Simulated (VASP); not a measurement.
# La2ScN3 in VASP: single point with PBEsol

Aim: the single point of La2ScN3 with PBEsol.

Program: VASP 6.6.1. These are calculated values, not measurements. Logs are shortened: lines on timing, memory, paths and dates and some standing lists are left out, and cuts for length are marked.

### 1 The cell of the first run

The typed cell holds 6 atoms: a = 3.652 Å, b = 3.680 Å, c = 7.745 Å, α = 103.74°, β = 103.64°, γ = 90.00°.

### 2 Single point, PBEsol

File INCAR:

```
PREC = Accurate
ENCUT = 600
EDIFF = 1E-6
ISMEAR = -1
SIGMA = 0.05
LREAL = F
LASPH = T
NELM = 200
ALGO = Normal
ISIF = 2
LWAVE = F
LCHARG = F
GGA = PS
NBANDS = 33
GGA_COMPAT = F
LMAXMIX = 6
```

File KPOINTS:

```
Automatic mesh
0
Gamma
  6 6 6
```

File POSCAR:

```
La2ScN3
1.0
    3.6275812528      0.0001568697     -0.4219895589
   -0.0450947110      3.6590407769     -0.3874617609
   -0.9527816984     -1.0558276901      7.6128498118
La Sc N
2 1 3
Direct
   -0.1760374724      0.1071081422      0.0682528533
    0.5067836060     -0.2100812806      0.4339063817
    1.1653569979      0.4799053985      0.7510882289
    0.3158758127      0.5558296601      0.0522043746
    0.6652914695      0.7988885454      0.7510806411
    0.0147910009      0.2546271476      0.4500406796
```

Potentials or basis: VASP PAW PBE potentials, release 64 (La, Sc_sv, N).

On the command line:

```bash
> cat potpaw_PBE.64/La/POTCAR potpaw_PBE.64/Sc_sv/POTCAR potpaw_PBE.64/N/POTCAR > POTCAR
> mpirun -np 1 vasp_std > vasp.out
```

OUTCAR:

```text
PREC = Accurate
   ENCUT = 600
   EDIFF = 1E-6
   ISMEAR = -1
   LREAL = F
   LASPH = T
   NELM = 200
   ISIF = 2
   GGA = PS

 ion  position               nearest neighbor table
   1  0.824  0.107  0.068-   5 2.38   4 2.48   4 2.48   4 2.71   4 2.71   3 3.42   3 3.42   3 3.54
                             3 3.54
   2  0.507  0.790  0.434-   5 2.38   6 2.48   6 2.48   6 2.71   6 2.71   3 3.42   3 3.42   3 3.54
                             3 3.54
   3  0.165  0.480  0.751-   5 2.17   5 2.17   6 2.21   4 2.21   1 3.42   2 3.42   2 3.42   1 3.42
                             1 3.54   1 3.54   2 3.54   2 3.54
   4  0.316  0.556  0.052-   3 2.21   1 2.48   1 2.48   1 2.71   1 2.71
   5  0.665  0.799  0.751-   3 2.17   3 2.17   2 2.38   1 2.38
   6  0.015  0.255  0.450-   3 2.21   2 2.48   2 2.48   2 2.71   2 2.71

  LATTYP: Found a base centered monoclinic cell.
 ALAT       =    15.0523620451
 B/A-ratio  =     0.2426226119
 C/A-ratio  =     0.9696633956
 COS(beta)  =    -0.9696581387

  Lattice vectors:

 A1 = (   0.9527816984,   1.0558276901,  -7.6128498118)
 A2 = (  -2.6747995544,   1.0556708204,  -7.1908602529)
 A3 = (   1.6769231450,   1.5475422664,  14.4162483038)

Analysis of symmetry for initial positions (statically):
=====================================================================
 Subroutine PRICEL returns:
 Original cell was already a primitive cell.

 Routine SETGRP: Setting up the symmetry group for a
 base centered monoclinic supercell.

 Subroutine GETGRP returns: Found  1 space group operations
 (whereof  1 operations were pure point group operations)
 out of a pool of  4 trial point group operations.

The static configuration has the point symmetry C_1 .

Analysis of symmetry for dynamics (positions and initial velocities):
=====================================================================
 Subroutine PRICEL returns:
 Original cell was already a primitive cell.

 Routine SETGRP: Setting up the symmetry group for a
 base centered monoclinic supercell.

 Subroutine GETGRP returns: Found  1 space group operations
 (whereof  1 operations were pure point group operations)
 out of a pool of  4 trial point group operations.

The dynamic configuration has the point symmetry C_1 .

 Subroutine INISYM returns: Found  1 space group operations
 (whereof  1 operations are pure point group operations),
 and found     1 'primitive' translations

----------------------------------------------------------------------------------------

                                     Primitive cell

  volume of cell :      98.0738

  direct lattice vectors                    reciprocal lattice vectors
     3.627581253  0.000156870 -0.421989559     0.279857097  0.007264592  0.036032876
    -0.045094711  3.659040777 -0.387461761     0.004530815  0.277486761  0.039051747
    -0.952781698 -1.055827690  7.612849812     0.015743420  0.014525584  0.135341768

  length of vectors
     3.652043395  3.679774389  7.744549524     0.282260761  0.280257863  0.137026429

  position of ions in fractional coordinates (direct lattice)
     0.823962528  0.107108142  0.068252853
     0.506783606  0.789918719  0.433906382
     0.165356998  0.479905399  0.751088229
     0.315875813  0.555829660  0.052204375
     0.665291469  0.798888545  0.751080641
     0.014791001  0.254627148  0.450040680

  ion indices of the primitive-cell ions
   primitive index   ion index
                 1           1
                 2           2
                 3           3
                 4           4
                 5           5
                 6           6

----------------------------------------------------------------------------------------

 KPOINTS: Automatic mesh

Automatic generation of k-mesh.
 Grid dimensions read from file:
 generate k-points for:    6    6    6

 Generating k-lattice:

  Cartesian coordinates                     Fractional coordinates (reciprocal lattice)
     0.046642849  0.001210765  0.006005479     0.166666667  0.000000000 -0.000000000
     0.000755136  0.046247794  0.006508624     0.000000000  0.166666667  0.000000000
     0.002623903  0.002420931  0.022556961     0.000000000  0.000000000  0.166666667

  Length of vectors
     0.047043460  0.046709644  0.022837738

  Shift w.r.t. Gamma in fractional coordinates (k-lattice)
     0.000000000  0.000000000  0.000000000

 Subroutine IBZKPT returns following result:
 ===========================================

 Found    112 irreducible k-points:

 Following reciprocal coordinates:
            Coordinates               Weight
  0.000000  0.000000  0.000000      1.000000
  0.166667  0.000000  0.000000      2.000000
 -0.166667  0.000000  0.166667      2.000000
  0.333333  0.000000  0.000000      2.000000
 -0.333333  0.000000  0.333333      2.000000
  0.500000  0.000000  0.000000      1.000000
[... 16 lines left out ...]
  0.333333  0.333333  0.000000      2.000000
 -0.333333 -0.333333 -0.333333      2.000000
 [... further k-points ...]
   k-points           NKPTS =    112   k-points in BZ     NKDIM =    112   number of bands    NBANDS=     33
   number of dos      NEDOS =    301   number of ions     NIONS =      6
   total plane-waves  NPLWV =  57600
   dimension x,y,z NGX =    30 NGY =   30 NGZ =   64
   dimension x,y,z NGXF=    60 NGYF=   60 NGZF=  128
   ions per type =               2   1   3
   NGX,Y,Z   is equivalent  to a cutoff of  13.66, 13.55, 13.74 a.u.
   NGXF,Y,Z  is equivalent  to a cutoff of  27.31, 27.11, 27.48 a.u.
 SYSTEM =  unknown system
   PREC   = accura    normal or accurate (medium, high low for compatibility)
   ISTART =      0    job   : 0-new  1-cont  2-samecut
   ICHARG =      2    charge: 1-file 2-atom 10-const
   ISPIN  =      1    spin polarized calculation?
   LNONCOLLINEAR =      F non collinear calculations
   LSORBIT =      F    spin-orbit coupling
   LASPH  =      T    aspherical Exc in radial PAW
   ENCUT  =  600.0 eV  44.10 Ry    6.64 a.u.   7.29  7.35 15.47*2*pi/ulx,y,z
   NELM   =    200;   NELMIN=  2; NELMDL= -5     # of ELM steps
   EDIFF  = 0.1E-05   stopping-criterion for ELM
   LREAL  =      F    real-space projection
   EDIFFG = 0.1E-04   stopping-criterion for IOM
   NSW    =      0    number of steps for IOM
   IBRION =     -1    ionic relax: 0-MD 1-quasi-New 2-CG
   NFREE  =      0    steps in history (QN), initial steepest desc. (CG)
   ISIF   =      2    stress and relaxation
   ISYM   =      2    0-nonsym 1-usesym 2-fastsym
   POTIM  = 0.5000    time-step for ionic-motion
   TEBEG  =    0.0;   TEEND  =   0.0 temperature during run
   PSTRESS=    0.0 pullay stress
   NELECT =      48.0000    total number of electrons
   NUPDOWN=      -1.0000    fix difference up-down
   EMIN   =  10.00;   EMAX   =-10.00  energy-range for DOS
   EFERMI =   0.00;   METHOD = LEGACY
   ISMEAR =    -1;   SIGMA  =   0.05  broadening in eV -4-tet -1-fermi 0-gaus
   EFERMI_NEDOS =   21; number of points for ismear=-14 and -15
   IALGO  =     38    algorithm
   IMIX   =      4    mixing-type and parameters
     AMIX     =   0.40;   BMIX     =  1.00
     AMIX_MAG =   1.60;   BMIX_MAG =  1.00
  volume/ion in A,a.u.               =      16.35       110.31
  Fermi-wavevector in a.u.,A,eV,Ry     =   1.290142  2.438016 22.646454  1.664467
  Thomas-Fermi vector in A             =   2.421992
   LORBIT       =      0    0 simple, 1 ext, 2 COOP (PROOUT), +10 PAW based schemes
   GGA     = PS    functional components
   LHFCALC =     F    Hartree Fock is set to
   AEXX    =    0.0000 exact exchange contribution
   IVDW    =     0    specifies the selected vdW correction
   LEPSILON=     F    determine dielectric tensor
   LRPA    =     F    only Hartree local field effects (RPA)
 non-spin polarized calculation
  energy-cutoff  :      600.00
  volume of cell :       98.07
 maximum number of plane-waves:      3309
 NGX is ok and might be reduce to    30
   NGX = 15   NGY = 15   NGZ = 31

 number of electron      48.0000003 magnetization

 Free energy of the ion-electron system (eV)
  ---------------------------------------------------
  ext. energy  EPLUGINS =         0.00000000
  ---------------------------------------------------
  free energy    TOTEN  =       -51.90305798 eV

  energy without entropy =      -51.90290787  energy(sigma->0) =      -51.90298293

 E-fermi :   7.5987     XC(G=0): -11.0508

 val. band max:        7.3343451151   @ k =   0.5000   0.5000   0.0000
 cond. band min:       7.8193436072   @ k =   0.0000   0.0000   0.0000
 fundamental gap:      0.4849984921
 Fermi energy:         7.5986699466

 k-point     1 :       0.0000    0.0000    0.0000
  band No.  band energies     occupation
      1     -41.0433      2.00000
      2     -23.7441      2.00000
      3     -23.5716      2.00000
      4     -19.9062      2.00000
      5     -19.7614      2.00000
      6     -19.7079      2.00000
[... 25 lines left out ...]
     32      10.9864      0.00000
     33      11.2491      0.00000

 k-point     2 :       0.1667    0.0000    0.0000
  band No.  band energies     occupation
      1     -41.0417      2.00000
      2     -23.7057      2.00000
      3     -23.5535      2.00000
      4     -19.9031      2.00000
      5     -19.7916      2.00000
      6     -19.7080      2.00000
[... 25 lines left out ...]
     32      11.2366      0.00000
     33      11.2848      0.00000

 k-point     3 :      -0.1667    0.0000    0.1667
  band No.  band energies     occupation
      1     -41.0417      2.00000
      2     -23.7057      2.00000
      3     -23.5535      2.00000
      4     -19.9031      2.00000
      5     -19.7916      2.00000
      6     -19.7080      2.00000
[... 25 lines left out ...]
     32      11.2337      0.00000
     33      11.2646      0.00000

 k-point     4 :       0.3333    0.0000    0.0000
  band No.  band energies     occupation
      1     -41.0384      2.00000
      2     -23.6180      2.00000
      3     -23.5264      2.00000
      4     -19.8966      2.00000
      5     -19.8516      2.00000
      6     -19.7084      2.00000
[... 25 lines left out ...]
     32      11.1776      0.00000
     33      11.4053      0.00000

 k-point     5 :      -0.3333    0.0000    0.3333
  band No.  band energies     occupation
      1     -41.0384      2.00000
      2     -23.6180      2.00000
      3     -23.5264      2.00000
      4     -19.8966      2.00000
      5     -19.8516      2.00000
      6     -19.7084      2.00000
[... 604 lines left out ...]
 k-point    22 :      -0.1667   -0.3333    0.5000
  band No.  band energies     occupation
      1     -41.0381      2.00000
      2     -23.5916      2.00000
      3     -23.5153      2.00000
      4     -19.9568      2.00000
      5     -19.7847      2.00000
      6     -19.7074      2.00000
[... 25 lines left out ...]
     32      11.2726      0.00000
     33      11.4428      0.00000

 k-point    23 :       0.3333    0.3333    0.0000
  band No.  band energies     occupation
      1     -41.0349      2.00000
      2     -23.5202      2.00000
      3     -23.4791      2.00000
      4     -19.9486      2.00000
      5     -19.8450      2.00000
      6     -19.7032      2.00000
[... 25 lines left out ...]
     32      11.2186      0.00000
     33      11.3836      0.00000

 k-point    24 :      -0.3333   -0.3333   -0.3333
  band No.  band energies     occupation
      1     -41.0349      2.00000
      2     -23.5202      2.00000
      3     -23.4791      2.00000
      4     -19.9486      2.00000
      5     -19.8450      2.00000
      6     -19.7032      2.00000
[... 25 lines left out ...]
     32      11.2186      0.00000
     33      11.3866      0.00000

 [... further k-points ...]
[... 5 lines left out ...]
  --------------------------------------------------------------------------------------
  -------------------------------------------------------------------------------------
  Total       -0.0256231     -0.0547694      0.0032930      0.0025105      0.0043573      0.0032326
  in kB       -0.4185906     -0.8947381      0.0537959      0.0410120      0.0711834      0.0528087
  external PRESSURE =      -0.4198443 kB  Pullay stress =       0.0000000 kB

 VOLUME and BASIS-vectors are now :
 -----------------------------------------------------------------------------
  energy-cutoff  :      600.00
  volume of cell :       98.07
      direct lattice vectors                 reciprocal lattice vectors
     3.627581253  0.000156870 -0.421989559     0.279857097  0.007264592  0.036032876
    -0.045094711  3.659040777 -0.387461761     0.004530815  0.277486761  0.039051747
    -0.952781698 -1.055827690  7.612849812     0.015743420  0.014525584  0.135341768

 POSITION                                       TOTAL-FORCE (eV/Angst)
 -----------------------------------------------------------------------------------
      2.91913      0.31998      0.13039        -0.000593      0.000455     -0.001326
      1.38936      2.43229      2.78334        -0.000289      0.000603      0.001483
     -0.13742      0.96300      5.46220        -0.000102     -0.029341      0.002452
      1.07106      1.97873      0.04877         0.005585     -0.003431      0.045431
      1.66176      2.13026      5.12758         0.000359      0.043369     -0.002927
     -0.38662      0.45653      3.32119        -0.004959     -0.011656     -0.045112
 -----------------------------------------------------------------------------------
    total drift:                               -0.000195     -0.000198     -0.000018

  FREE ENERGIE OF THE ION-ELECTRON SYSTEM (eV)
  ---------------------------------------------------
  free  energy   TOTEN  =       -51.9030579804 eV

  energy  without entropy=      -51.9029078731  energy(sigma->0) =      -51.90298293
```

Wall time 12 min (1 thread of Oxide Virtual Turin-like, shared host); peak memory 0.54 GiB.

Results:

| Quantity | Value |
| --- | --- |
| Free energy | -51.9031 eV |
| Pressure | 0.0 GPa |
| Largest force | 0.047 eV/Å |
| Band gap on the k mesh | 0.48 eV (least direct gap 0.78 eV) |

Forces on the atoms (eV/Å):
```
La  -0.001  0.000 -0.001
La   0.000  0.001  0.001
Sc   0.000 -0.029  0.002
N    0.006 -0.003  0.045
N    0.000  0.043 -0.003
N   -0.005 -0.012 -0.045
```

Levels at points of the mesh, in eV from the valence-band top:
| k point | band 20 | band 21 | band 22 | band 23 | band 24 | band 25 | band 26 | band 27 | band 28 | band 29 |
| --- | --- | --- | --- | --- | --- | --- | --- | --- | --- | --- |
| (0.00, 0.00, 0.00) | -1.19 | -0.81 | -0.73 | -0.66 | -0.66 | 0.49 | 1.48 | 2.21 | 2.44 | 2.97 |
| (0.50, 0.00, 0.00) | -2.33 | -2.18 | -2.07 | -1.23 | -1.13 | 2.40 | 2.46 | 2.67 | 2.93 | 3.66 |
| (0.50, 0.00, 0.50) | -2.33 | -2.18 | -2.07 | -1.23 | -1.13 | 2.40 | 2.46 | 2.67 | 2.93 | 3.66 |
| (0.00, 0.50, 0.00) | -2.41 | -2.40 | -2.14 | -2.04 | -0.89 | 2.55 | 3.06 | 3.13 | 3.50 | 3.63 |
| (0.00, 0.50, 0.50) | -2.41 | -2.40 | -2.14 | -2.04 | -0.89 | 2.55 | 3.06 | 3.13 | 3.50 | 3.63 |
| (0.50, 0.50, 0.00) | -1.42 | -0.60 | -0.25 | -0.15 | 0.00 | 0.91 | 1.26 | 2.33 | 3.11 | 3.43 |
| (0.00, 0.00, 0.50) | -0.92 | -0.90 | -0.80 | -0.69 | -0.43 | 0.65 | 1.53 | 2.07 | 2.57 | 3.03 |
| (0.50, 0.50, 0.50) | -1.41 | -0.60 | -0.25 | -0.15 | 0.00 | 0.91 | 1.25 | 2.33 | 3.11 | 3.43 |

Caveat: semilocal functionals underestimate gaps, and a narrow one can read as zero; the PAW data sets were made with another functional, which shifts forces and pressure a little; spin-orbit coupling is left out, which moves the levels of the heavy elements.
